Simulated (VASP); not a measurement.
# Al2Pt (Cm) in VASP: single point with PBE

Aim: the single point of Al2Pt with PBE.

All numbers are computed with VASP 6.6.1; they aren't measurements. Logs are shortened: lines on timing, memory, paths and dates and some standing lists are left out, and cuts for length are marked.

## Step 1: The cell of the first run

The structure is monoclinic, space group Cm (No. 8). Conventional cell: a = 7.283 Å, b = 4.205 Å, c = 10.459 Å, α = 90.00°, β = 100.02°, γ = 90.00°. Within 3.4 Å of Al (site symmetry m) lie 4 Pt at 2.57 Å and 6 Al at 2.97 Å. Within 3.4 Å of Al (site symmetry m) lie 4 Pt at 2.57 to 3.15 Å and 6 Al at 2.97 Å. Within 2.4 Å of Al (site symmetry m) lie 1 Al at 1.82 Å. Al (site symmetry m) has 1 Al at 1.82 Å and 2 Pt at 2.35 Å within 2.4 Å. Within 3.4 Å of Al (site symmetry m) lie 4 Pt at 2.57 Å and 6 Al at 2.97 Å. Within 3.4 Å of Al (site symmetry m) lie 4 Pt at 2.57 Å and 6 Al at 2.97 Å. Within 3.2 Å of Pt (site symmetry m) lie 8 Al at 2.35 to 3.15 Å. Pt (site symmetry m) has 8 Al at 2.57 Å within 3.4 Å.

## Step 2: Single point, PBE (the part above a cut slid along it)

Contents of INCAR:

```
SYSTEM = Al2Pt
PREC = Accurate ; ENCUT = 520
EDIFF = 1E-7 ; ISMEAR = 0
SIGMA = 0.15 ; LREAL = .False.
LASPH = .True. ; NELM = 100
ALGO = Fast ; ISIF = 2
LWAVE = .False. ; LCHARG = .False.
GGA = PE ; NBANDS = 34
```

Contents of KPOINTS:

```
regular mesh
0
Gamma
  13 13 5
  0 0 0
```

Contents of POSCAR:

```
Al2Pt
1.0
    2.9732041201     -2.9732041201      0.0000000000
    2.9732041201      0.0000000000     -2.9732041201
   10.4062144204      3.7165051502      3.7165051502
Al Pt
6 3
Direct
    0.2604041667      0.2604041667      0.5416833333
    0.8437375000     -0.1562625000      0.2083500000
   -0.3229291667     -0.3229291667      0.8750166667
    0.6354041667      0.6354041667      0.0416833333
    0.4687375000      0.4687375000      0.7083500000
    0.0520708333      0.0520708333      0.3750166667
   -0.7187625000     -0.7187625000      0.9583500000
   -0.1354291667     -0.1354291667      0.6250166667
    0.4479041667      0.4479041667      0.2916833333
```

Potentials or basis: VASP PAW PBE potentials, release 64 (Al, Pt).

On the command line:

```console
$ cat potpaw_PBE.64/Al/POTCAR potpaw_PBE.64/Pt/POTCAR > POTCAR
$ mpirun -np 1 vasp_std > vasp.out
```

OUTCAR:

```text
SYSTEM = Al2Pt
   PREC = Accurate
   ENCUT = 520
   EDIFF = 1E-7
   ISMEAR = 0
   LREAL = .False.
   LASPH = .True.
   NELM = 100
   ISIF = 2
   GGA = PE

 ion  position               nearest neighbor table
   1  0.260  0.260  0.542-   9 2.57   8 2.57   8 2.57   8 2.57   6 2.97   6 2.97   6 2.97   5 2.97
                             5 2.97   5 2.97
   2  0.844  0.844  0.208-   9 2.57   9 2.57   9 2.57   6 2.97   4 2.97   6 2.97   6 2.97   4 2.97
                             4 2.97   7 3.15
   3  0.677  0.677  0.875-   4 1.82   7 2.57   7 2.57   7 2.57   8 2.57   5 2.97   5 2.97   5 2.97
[... 9 lines left out ...]
   8  0.865  0.865  0.625-   5 2.57   5 2.57   5 2.57   3 2.57   6 2.57   1 2.57   1 2.57   1 2.57

   9  0.448  0.448  0.292-   2 2.57   2 2.57   2 2.57   1 2.57   4 2.57   6 2.57   6 2.57   6 2.57

  LATTYP: Found a base centered monoclinic cell.
 ALAT       =     7.2828329954
 B/A-ratio  =     0.5773502692
 C/A-ratio  =     1.4361406617
 COS(beta)  =    -0.1740776560

  Lattice vectors:

 A1 = (   2.9732041201,  -2.9732041201,  -0.0000000000)
 A2 = (   2.9732041201,   0.0000000000,  -2.9732041201)
 A3 = (   4.4598061802,   6.6897092703,   6.6897092703)

Analysis of symmetry for initial positions (statically):
=====================================================================
 Subroutine PRICEL returns:
 Original cell was already a primitive cell.

 Routine SETGRP: Setting up the symmetry group for a
 base centered monoclinic supercell.

 Subroutine GETGRP returns: Found  2 space group operations
 (whereof  2 operations were pure point group operations)
 out of a pool of  4 trial point group operations.

The static configuration has the point symmetry C_1h.

Analysis of symmetry for dynamics (positions and initial velocities):
=====================================================================
 Subroutine PRICEL returns:
 Original cell was already a primitive cell.

 Routine SETGRP: Setting up the symmetry group for a
 base centered monoclinic supercell.

 Subroutine GETGRP returns: Found  2 space group operations
 (whereof  2 operations were pure point group operations)
 out of a pool of  4 trial point group operations.

The dynamic configuration has the point symmetry C_1h.

 Subroutine INISYM returns: Found  2 space group operations
 (whereof  2 operations are pure point group operations),
 and found     1 'primitive' translations

----------------------------------------------------------------------------------------

                                     Primitive cell

  volume of cell :     157.6977
[... 108 lines left out ...]
   NFREE  =      0    steps in history (QN), initial steepest desc. (CG)
   ISIF   =      2    stress and relaxation
   ISYM   =      2    0-nonsym 1-usesym 2-fastsym
   POTIM  = 0.5000    time-step for ionic-motion
   TEBEG  =    0.0;   TEEND  =   0.0 temperature during run
   PSTRESS=    0.0 pullay stress
   NELECT =      48.0000    total number of electrons
   NUPDOWN=      -1.0000    fix difference up-down
   EMIN   =  10.00;   EMAX   =-10.00  energy-range for DOS
   EFERMI =   0.00;   METHOD = LEGACY
   ISMEAR =     0;   SIGMA  =   0.15  broadening in eV -4-tet -1-fermi 0-gaus
   EFERMI_NEDOS =   21; number of points for ismear=-14 and -15
   IALGO  =     68    algorithm
   IMIX   =      4    mixing-type and parameters
     AMIX     =   0.40;   BMIX     =  1.00
     AMIX_MAG =   1.60;   BMIX_MAG =  1.00
  volume/ion in A,a.u.               =      17.52       118.24
  Fermi-wavevector in a.u.,A,eV,Ry     =   1.101235  2.081033 16.500044  1.212719
  Thomas-Fermi vector in A             =   2.237659
   LORBIT       =      0    0 simple, 1 ext, 2 COOP (PROOUT), +10 PAW based schemes
   GGA     = PE    functional components
   LHFCALC =     F    Hartree Fock is set to
   AEXX    =    0.0000 exact exchange contribution
   IVDW    =     0    specifies the selected vdW correction
   LEPSILON=     F    determine dielectric tensor
   LRPA    =     F    only Hartree local field effects (RPA)
 non-spin polarized calculation
 RMM-DIIS sequential band-by-band and
 Gauss-broadening in eV      SIGMA  =   0.15
  energy-cutoff  :      520.00
  volume of cell :      157.70
 maximum number of plane-waves:      4284
   NGX = 15   NGY = 15   NGZ = 43

 number of electron      48.0000000 magnetization

 Free energy of the ion-electron system (eV)
  ---------------------------------------------------
  ext. energy  EPLUGINS =         0.00000000
  ---------------------------------------------------
  free energy    TOTEN  =       -43.42968329 eV

  energy without entropy =      -43.38701694  energy(sigma->0) =      -43.40835011

 E-fermi :   7.6743     XC(G=0): -10.5908

 val. band max:        7.6727020623   @ k =   0.4615   0.2308   0.4000
 cond. band min:       7.6753850638   @ k =   0.3846   0.2308   0.2000
 fundamental gap:      0.0026830016
 Fermi energy:         7.6743486579

 k-point     1 :       0.0000    0.0000    0.0000
  band No.  band energies     occupation
      1      -2.5729      2.00000
      2      -1.3171      2.00000
      3      -1.0736      2.00000
      4       1.9360      2.00000
      5       2.1156      2.00000
      6       2.6384      2.00000
[... 877 lines left out ...]
     33      12.7576      0.00000
     34      13.0015      0.00000

 [... further k-points ...]
[... 5 lines left out ...]
  --------------------------------------------------------------------------------------
  -------------------------------------------------------------------------------------
  Total       16.0036762      5.5749979      5.5749979      9.3531043      1.4566936      9.3531046
  in kB      162.5941478     56.6408633     56.6408633     95.0256679     14.7997154     95.0256709
  external PRESSURE =      91.9586248 kB  Pullay stress =       0.0000000 kB

 VOLUME and BASIS-vectors are now :
 -----------------------------------------------------------------------------
  energy-cutoff  :      520.00
  volume of cell :      157.70
      direct lattice vectors                 reciprocal lattice vectors
     2.973204120 -2.973204120  0.000000000     0.070070310 -0.266267177  0.070070310
     2.973204120  0.000000000 -2.973204120     0.070070310  0.070070310 -0.266267177
    10.406214420  3.716505150  3.716505150     0.056056248  0.056056248  0.056056248

 POSITION                                       TOTAL-FORCE (eV/Angst)
 -----------------------------------------------------------------------------------
      7.18534      1.23893      1.23893        -0.080452     -0.060571     -0.060571
      7.18534     -1.73427     -1.73427         0.239359     -0.047202     -0.047202
     13.13175      1.23893      1.23893       -11.707561     -5.873062     -5.873062
      4.21214     -1.73427     -1.73427        11.361041      6.862334      6.862334
     10.15855      1.23893      1.23893         0.034992     -0.016891     -0.016891
      4.21214      1.23893      1.23893         0.145574      0.092533      0.092533
     11.64515      2.72554      2.72554         0.040424     -0.850478     -0.850478
     11.64515     -0.24767     -0.24767         0.164406      0.216387      0.216387
      5.69874     -0.24767     -0.24767        -0.197784     -0.323051     -0.323051
 -----------------------------------------------------------------------------------
    total drift:                                0.000653     -0.000054     -0.000054

  FREE ENERGIE OF THE ION-ELECTRON SYSTEM (eV)
  ---------------------------------------------------
  free  energy   TOTEN  =       -43.4296832871 eV

  energy  without entropy=      -43.3870169394  energy(sigma->0) =      -43.40835011
```

Run time: 23 min. Hardware: 1 thread of Intel Xeon Platinum 8275CL at 3.00GHz (Skylake/Cascade Lake), shared host; peak memory 1 GiB.

What came out:

* Free energy: -43.4297 eV
* Pressure: 9.2 GPa
* Largest force: 14.942 eV/Å
* Band gap on the k mesh: zero (bands 24 and 25 overlap by 3.26 eV)

Forces in eV/Å, atoms in the order of the input:
```
Al   -0.080  -0.061  -0.061
Al    0.239  -0.047  -0.047
Al  -11.708  -5.873  -5.873
Al   11.361   6.862   6.862
Al    0.035  -0.017  -0.017
Al    0.146   0.093   0.093
Pt    0.040  -0.850  -0.850
Pt    0.164   0.216   0.216
Pt   -0.198  -0.323  -0.323
```

Levels at points of the mesh, in eV from the Fermi level:
| k point | band 22 | band 23 | band 24 | band 25 | band 26 | band 27 |
| --- | --- | --- | --- | --- | --- | --- |
| (0.00, 0.00, 0.00) | 1.48 | 1.55 | 1.93 | 2.74 | 2.98 | 3.34 |

Caveat: the cell differs from its parent crystal (the part above a cut slid along it); the stress differs along the axes, from 6 to 16 GPa; spin-orbit coupling is left out, which moves the levels of the heavy elements; forces of over 1 eV/Å act on the atoms, so gaps and moduli don't describe the material at rest.
